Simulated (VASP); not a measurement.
# Pd (Fm-3m) in VASP: further runs

Pd is run at these levels: r2SCAN; tasks: single point.

All numbers are computed with VASP 6.6.1; they aren't measurements. Logs are shortened: lines on timing, memory, paths and dates and some standing lists are left out, and cuts for length are marked.

### Step 1. The cell of the first run

It takes space group Fm-3m (No. 225, cubic). The conventional cell has a = 3.949 Å, b = 3.949 Å, c = 3.949 Å, α = 90.00°, β = 90.00°, γ = 90.00°. Within 3.7 Å of Pd (site symmetry m-3m) lie 12 Pd at 2.79 Å.

### Step 2. Single point, r2SCAN

Input file POSCAR:

```
Pd
1.0
    0.0000000000      1.9742795209      1.9742795209
    1.9742795209      0.0000000000      1.9742795209
    1.9742795209      1.9742795209      0.0000000000
Pd
1
Direct
    0.0000000000      0.0000000000      0.0000000000
```

Input file INCAR.step1:

```
PREC     = Accurate       # precision mode
ENCUT    = 550            # plane-wave cutoff, eV
ISMEAR   = 0              # smearing method
SIGMA    = 0.05           # smearing width, eV
LREAL    = F              # projectors in reciprocal space
LASPH    = T              # aspherical terms in the spheres
NELM     = 120            # most SCF steps
NBANDS   = 11             # bands
GGA      = PE             # functional
ALGO     = Normal         # electronic algorithm
EDIFF    = 1E-5           # SCF threshold, eV
LWAVE    = T              # write WAVECAR
LCHARG   = F              # write CHGCAR
GGA_COMPAT= F
```

Input file INCAR.step2:

```
PREC     = Accurate       # precision mode
ENCUT    = 550            # plane-wave cutoff, eV
EDIFF    = 1E-6           # SCF threshold, eV
ISMEAR   = 0              # smearing method
SIGMA    = 0.05           # smearing width, eV
LREAL    = F              # projectors in reciprocal space
LASPH    = T              # aspherical terms in the spheres
NELM     = 120            # most SCF steps
ALGO     = Normal         # electronic algorithm
ISIF     = 2              # what is computed and relaxed
LWAVE    = F              # write WAVECAR
LCHARG   = T              # write CHGCAR
METAGGA  = R2SCAN         # meta-GGA
LMIXTAU  = T            
LELF     = T              # ELF
LVHAR    = T            
NBANDS   = 11             # bands
ISTART   = 1            
GGA_COMPAT= F
```

Input file KPOINTS:

```
Automatic mesh
0
Gamma
  18 18 18
```

Potentials or basis: VASP PAW PBE potentials, release 64 (Pd).

Launch:

```
cat potpaw_PBE.64/Pd/POTCAR > POTCAR
cp INCAR.step1 INCAR
mpirun -np 1 vasp_std > vasp.out
cp INCAR.step2 INCAR
mpirun -np 1 vasp_std > vasp.out
```

OUTCAR:

```text
PREC = Accurate
   ENCUT = 550
   EDIFF = 1E-6
   ISMEAR = 0
   LREAL = F
   LASPH = T
   NELM = 120
   ISIF = 2
   METAGGA = R2SCAN
   ISTART = 1

 ion  position               nearest neighbor table
   1  0.000  0.000  0.000-

  LATTYP: Found a face centered cubic cell.
 ALAT       =     3.9485590418

  Lattice vectors:

 A1 = (   0.0000000000,   1.9742795209,   1.9742795209)
 A2 = (   1.9742795209,   0.0000000000,   1.9742795209)
 A3 = (   1.9742795209,   1.9742795209,   0.0000000000)

Analysis of symmetry for initial positions (statically):
=====================================================================
 Subroutine PRICEL returns:
 Original cell was already a primitive cell.

 Routine SETGRP: Setting up the symmetry group for a
 face centered cubic supercell.

 Subroutine GETGRP returns: Found 48 space group operations
 (whereof 48 operations were pure point group operations)
 out of a pool of 48 trial point group operations.

The static configuration has the point symmetry O_h .

Analysis of symmetry for dynamics (positions and initial velocities):
=====================================================================
 Subroutine PRICEL returns:
 Original cell was already a primitive cell.

 Routine SETGRP: Setting up the symmetry group for a
 face centered cubic supercell.

 Subroutine GETGRP returns: Found 48 space group operations
 (whereof 48 operations were pure point group operations)
 out of a pool of 48 trial point group operations.

The dynamic configuration has the point symmetry O_h .

 Subroutine INISYM returns: Found 48 space group operations
 (whereof 48 operations are pure point group operations),
 and found     1 'primitive' translations

----------------------------------------------------------------------------------------

                                     Primitive cell

  volume of cell :      15.3906

  direct lattice vectors                    reciprocal lattice vectors
     0.000000000  1.974279521  1.974279521    -0.253256945  0.253256945  0.253256945
     1.974279521  0.000000000  1.974279521     0.253256945 -0.253256945  0.253256945
     1.974279521  1.974279521  0.000000000     0.253256945  0.253256945 -0.253256945

  length of vectors
     2.792052874  2.792052874  2.792052874     0.438653896  0.438653896  0.438653896

  position of ions in fractional coordinates (direct lattice)
     0.000000000  0.000000000  0.000000000

  ion indices of the primitive-cell ions
   primitive index   ion index
                 1           1

----------------------------------------------------------------------------------------

 KPOINTS: Automatic mesh

Automatic generation of k-mesh.
 Grid dimensions read from file:
 generate k-points for:   18   18   18

 Generating k-lattice:

  Cartesian coordinates                     Fractional coordinates (reciprocal lattice)
    -0.014069830  0.014069830  0.014069830     0.055555556  0.000000000  0.000000000
     0.014069830 -0.014069830  0.014069830     0.000000000  0.055555556  0.000000000
     0.014069830  0.014069830 -0.014069830     0.000000000  0.000000000  0.055555556

  Length of vectors
     0.024369661  0.024369661  0.024369661

  Shift w.r.t. Gamma in fractional coordinates (k-lattice)
     0.000000000  0.000000000  0.000000000

 Subroutine IBZKPT returns following result:
 ===========================================

 Found    195 irreducible k-points:

 Following reciprocal coordinates:
            Coordinates               Weight
  0.000000  0.000000  0.000000      1.000000
  0.055556  0.000000  0.000000      8.000000
  0.111111  0.000000  0.000000      8.000000
  0.166667  0.000000  0.000000      8.000000
  0.222222  0.000000  0.000000      8.000000
  0.277778  0.000000  0.000000      8.000000
[... 16 lines left out ...]
 -0.277778  0.055556  0.000000     24.000000
 -0.222222  0.055556  0.000000     24.000000
 [... further k-points ...]
   k-points           NKPTS =    195   k-points in BZ     NKDIM =    195   number of bands    NBANDS=     11
   number of dos      NEDOS =    301   number of ions     NIONS =      1
   total plane-waves  NPLWV =  13824
   dimension x,y,z NGX =    24 NGY =   24 NGZ =   24
   dimension x,y,z NGXF=    48 NGYF=   48 NGZF=   48
   ions per type =               1
   NGX,Y,Z   is equivalent  to a cutoff of  14.29, 14.29, 14.29 a.u.
   NGXF,Y,Z  is equivalent  to a cutoff of  28.58, 28.58, 28.58 a.u.
 SYSTEM =  unknown system
   PREC   = accura    normal or accurate (medium, high low for compatibility)
   ISTART =      1    job   : 0-new  1-cont  2-samecut
   ICHARG =      0    charge: 1-file 2-atom 10-const
   ISPIN  =      1    spin polarized calculation?
   LNONCOLLINEAR =      F non collinear calculations
   LSORBIT =      F    spin-orbit coupling
   LASPH  =      T    aspherical Exc in radial PAW
   ENCUT  =  550.0 eV  40.42 Ry    6.36 a.u.   5.34  5.34  5.34*2*pi/ulx,y,z
   NELM   =    120;   NELMIN=  2; NELMDL=  0     # of ELM steps
   EDIFF  = 0.1E-05   stopping-criterion for ELM
   LREAL  =      F    real-space projection
   EDIFFG = 0.1E-04   stopping-criterion for IOM
   NSW    =      0    number of steps for IOM
   IBRION =     -1    ionic relax: 0-MD 1-quasi-New 2-CG
   NFREE  =      0    steps in history (QN), initial steepest desc. (CG)
   ISIF   =      2    stress and relaxation
   ISYM   =      2    0-nonsym 1-usesym 2-fastsym
   POTIM  = 0.5000    time-step for ionic-motion
   TEBEG  =    0.0;   TEEND  =   0.0 temperature during run
   PSTRESS=    0.0 pullay stress
   NELECT =      10.0000    total number of electrons
   NUPDOWN=      -1.0000    fix difference up-down
   EMIN   =  10.00;   EMAX   =-10.00  energy-range for DOS
   EFERMI =   0.00;   METHOD = LEGACY
   ISMEAR =     0;   SIGMA  =   0.05  broadening in eV -4-tet -1-fermi 0-gaus
   EFERMI_NEDOS =   21; number of points for ismear=-14 and -15
   IALGO  =     38    algorithm
   IMIX   =      4    mixing-type and parameters
     AMIX     =   0.40;   BMIX     =  1.00
     AMIX_MAG =   1.60;   BMIX_MAG =  1.00
  volume/ion in A,a.u.               =      15.39       103.86
  Fermi-wavevector in a.u.,A,eV,Ry     =   1.417935  2.679508 27.355036  2.010538
  Thomas-Fermi vector in A             =   2.539113
   LORBIT       =      0    0 simple, 1 ext, 2 COOP (PROOUT), +10 PAW based schemes
   METAGGA = R2SCAN    functional components
   LHFCALC =     F    Hartree Fock is set to
   AEXX    =    0.0000 exact exchange contribution
   IVDW    =     0    specifies the selected vdW correction
   LEPSILON=     F    determine dielectric tensor
   LRPA    =     F    only Hartree local field effects (RPA)
 non-spin polarized calculation
 Gauss-broadening in eV      SIGMA  =   0.05
  energy-cutoff  :      550.00
  volume of cell :       15.39
 maximum number of plane-waves:       465
 NGX is ok and might be reduce to    24

 number of electron      10.0000000 magnetization

 Free energy of the ion-electron system (eV)
  ---------------------------------------------------
  ext. energy  EPLUGINS =         0.00000000
  ---------------------------------------------------
  free energy    TOTEN  =       -22.94388745 eV

  energy without entropy =      -22.94066850  energy(sigma->0) =      -22.94227797

 E-fermi :   8.9025     XC(G=0): -13.8184

 val. band max:        8.8898516899   @ k =   0.5000   0.1111   0.0000
 cond. band min:       8.9124380111   @ k =   0.5000   0.1667   0.0000
 fundamental gap:      0.0225863212
 Fermi energy:         8.9025403256

 k-point     1 :       0.0000    0.0000    0.0000
  band No.  band energies     occupation
      1       2.0588      2.00000
      2       6.1863      2.00000
      3       6.1863      2.00000
      4       6.1863      2.00000
      5       7.6846      2.00000
      6       7.6846      2.00000
      7      26.8966      0.00000
      8      31.5184      0.00000
      9      31.6306      0.00000
     10      31.6306      0.00000
     11      31.6306      0.00000

 k-point     2 :       0.0556    0.0000    0.0000
  band No.  band energies     occupation
      1       2.1711      2.00000
      2       6.1483      2.00000
      3       6.2245      2.00000
      4       6.2245      2.00000
      5       7.6670      2.00000
      6       7.6670      2.00000
      7      27.0028      0.00000
      8      30.8308      0.00000
      9      31.5408      0.00000
     10      31.7471      0.00000
     11      31.7471      0.00000

 k-point     3 :       0.1111    0.0000    0.0000
  band No.  band energies     occupation
      1       2.4952      2.00000
      2       6.0545      2.00000
      3       6.3235      2.00000
      4       6.3235      2.00000
      5       7.6310      2.00000
      6       7.6310      2.00000
      7      27.2072      0.00000
      8      29.2700      0.00000
      9      31.5381      0.00000
     10      32.0739      0.00000
     11      32.0739      0.00000

 k-point     4 :       0.1667    0.0000    0.0000
  band No.  band energies     occupation
      1       2.9823      2.00000
      2       5.9727      2.00000
      3       6.4322      2.00000
      4       6.4322      2.00000
      5       7.6308      2.00000
      6       7.6308      2.00000
      7      26.6619      0.00000
      8      28.1991      0.00000
      9      31.5351      0.00000
     10      32.5336      0.00000
     11      32.5336      0.00000

 k-point     5 :       0.2222    0.0000    0.0000
  band No.  band energies     occupation
      1       3.5075      2.00000
      2       6.0489      2.00000
      3       6.4737      2.00000
      4       6.4737      2.00000
      5       7.7430      2.00000
      6       7.7430      2.00000
      7      24.8178      0.00000
      8      28.0466      0.00000
      9      31.5302      0.00000
     10      32.9393      0.00000
     11      32.9393      0.00000
[... 211 lines left out ...]
 k-point    21 :      -0.3889    0.0556    0.0000
  band No.  band energies     occupation
      1       3.9547      2.00000
      2       6.1485      2.00000
      3       6.2355      2.00000
      4       8.1084      2.00000
      5       8.5447      2.00000
      6       9.7493      0.00000
      7      18.0293      0.00000
      8      26.6015      0.00000
      9      30.0510      0.00000
     10      31.4676      0.00000
     11      31.5400      0.00000

 k-point    22 :      -0.3333    0.0556    0.0000
  band No.  band energies     occupation
      1       4.0149      2.00000
      2       6.2508      2.00000
      3       6.3273      2.00000
      4       7.4188      2.00000
      5       8.2236      2.00000
      6       8.9889      0.01461
      7      19.9533      0.00000
      8      26.9974      0.00000
      9      30.4881      0.00000
     10      31.5434      0.00000
     11      32.6253      0.00000

 k-point    23 :      -0.2778    0.0556    0.0000
  band No.  band energies     occupation
      1       3.9960      2.00000
      2       6.3319      2.00000
      3       6.4388      2.00000
      4       6.6271      2.00000
      5       7.8784      2.00000
      6       8.4774      2.00000
      7      22.0628      0.00000
      8      27.4729      0.00000
      9      31.0791      0.00000
     10      31.5554      0.00000
     11      34.0316      0.00000

 k-point    24 :      -0.2222    0.0556    0.0000
  band No.  band energies     occupation
      1       3.7461      2.00000
      2       6.0131      2.00000
      3       6.4956      2.00000
      4       6.5220      2.00000
      5       7.5927      2.00000
      6       8.1034      2.00000
      7      24.1950      0.00000
      8      27.8639      0.00000
      9      31.4790      0.00000
     10      31.6355      0.00000
     11      34.2300      0.00000

 [... further k-points ...]

------------------------ aborting loop because EDIFF is reached ----------------------------------------

  FORCE on cell =-STRESS in cart. coord.  units (eV):
  Direction    XX          YY          ZZ          XY          YZ          ZX
  --------------------------------------------------------------------------------------
  -------------------------------------------------------------------------------------
  Total       -0.4725173     -0.4725173     -0.4725173      0.0000000      0.0000000      0.0000000
  in kB      -49.1894915    -49.1894915    -49.1894915      0.0000000      0.0000000      0.0000000
  external PRESSURE =     -49.1894915 kB  Pullay stress =       0.0000000 kB

 VOLUME and BASIS-vectors are now :
 -----------------------------------------------------------------------------
  energy-cutoff  :      550.00
  volume of cell :       15.39
      direct lattice vectors                 reciprocal lattice vectors
     0.000000000  1.974279521  1.974279521    -0.253256945  0.253256945  0.253256945
     1.974279521  0.000000000  1.974279521     0.253256945 -0.253256945  0.253256945
     1.974279521  1.974279521  0.000000000     0.253256945  0.253256945 -0.253256945

 POSITION                                       TOTAL-FORCE (eV/Angst)
 -----------------------------------------------------------------------------------
      0.00000      0.00000      0.00000         0.000000      0.000000      0.000000
 -----------------------------------------------------------------------------------
    total drift:                               -0.000000      0.000000     -0.000000

  FREE ENERGIE OF THE ION-ELECTRON SYSTEM (eV)
  ---------------------------------------------------
  free  energy   TOTEN  =       -22.9438874471 eV

  energy  without entropy=      -22.9406685020  energy(sigma->0) =      -22.94227797
```

Wall time 2.3 min (1 thread of Intel Xeon 8481C, shared host); peak memory 0.17 GiB.

Results:

```yaml
Free_energy: -22.9439 eV
Pressure: -4.9 GPa
Band_gap_on_the_k_mesh: zero (bands 5 and 6 overlap by 1.56 eV)
```

Caveat: the cell stands under tension; the PAW data sets were made with another functional, which shifts forces and pressure a little.

### Step 3. Single point, r2SCAN (14.91 Å³/atom)

This run uses another cell than the first one, of 14.91 Å³/atom.

Input file POSCAR:

```
Pd
1.0
    0.0000000000      1.9535110034      1.9535110034
    1.9535110034      0.0000000000      1.9535110034
    1.9535110034      1.9535110034      0.0000000000
Pd
1
Direct
    0.0000000000      0.0000000000      0.0000000000
```

Input file INCAR.step1:

```
SYSTEM = Pd
ALGO = Normal
EDIFF = 1E-5
ENCUT = 550
GGA = PE
GGA_COMPAT = .False.
ISMEAR = 0
LASPH = .True.
LCHARG = .False.
LREAL = .False.
LWAVE = .True.
NBANDS = 11
NELM = 120
PREC = Accurate
SIGMA = 0.05
```

Input file INCAR.step2:

```
SYSTEM = Pd
ALGO = Normal
EDIFF = 1E-6
ENCUT = 550
GGA_COMPAT = .False.
ISIF = 2
ISMEAR = 0
ISTART = 1
LASPH = .True.
LCHARG = .False.
LMIXTAU = .True.
LREAL = .False.
LWAVE = .False.
METAGGA = R2SCAN
NBANDS = 11
NELM = 120
PREC = Accurate
SIGMA = 0.05
```

Input file KPOINTS:

```
k-points
0
Gamma
  18 18 18
  0 0 0
```

Potentials or basis: VASP PAW PBE potentials, release 64 (Pd).

Launch:

```
cat potpaw_PBE.64/Pd/POTCAR > POTCAR
cp INCAR.step1 INCAR
mpirun -np 1 vasp_std > vasp.out
cp INCAR.step2 INCAR
mpirun -np 1 vasp_std > vasp.out
```

It took 78 s on 1 thread of Intel Xeon 8481C, shared host; peak memory 0.17 GiB.

It converged, with:

```
Free energy            : -22.9503 eV
Pressure               : 0.6 GPa
Band gap on the k mesh : zero (bands 5 and 6 overlap by 1.65 eV)
```

Levels at points of the mesh, in eV from the Fermi level:
```
           k point  band 2  band 3  band 4  band 5  band 6  band 7  band 8  band 9
(0.00, 0.00, 0.00)   -2.86   -2.86   -2.86   -1.28   -1.28   18.02   22.50   22.95
(0.50, 0.00, 0.00)   -2.94   -2.94   -0.03   -0.03    1.32    7.63   17.42   22.03
(0.50, 0.50, 0.00)   -5.17   -0.09    0.31    0.31    3.66   11.20   13.87   13.87
```

Caveat: the PAW data sets were made with another functional, which shifts forces and pressure a little.

The gap in the log of VASP goes by the Fermi energy; the results here count the filled bands.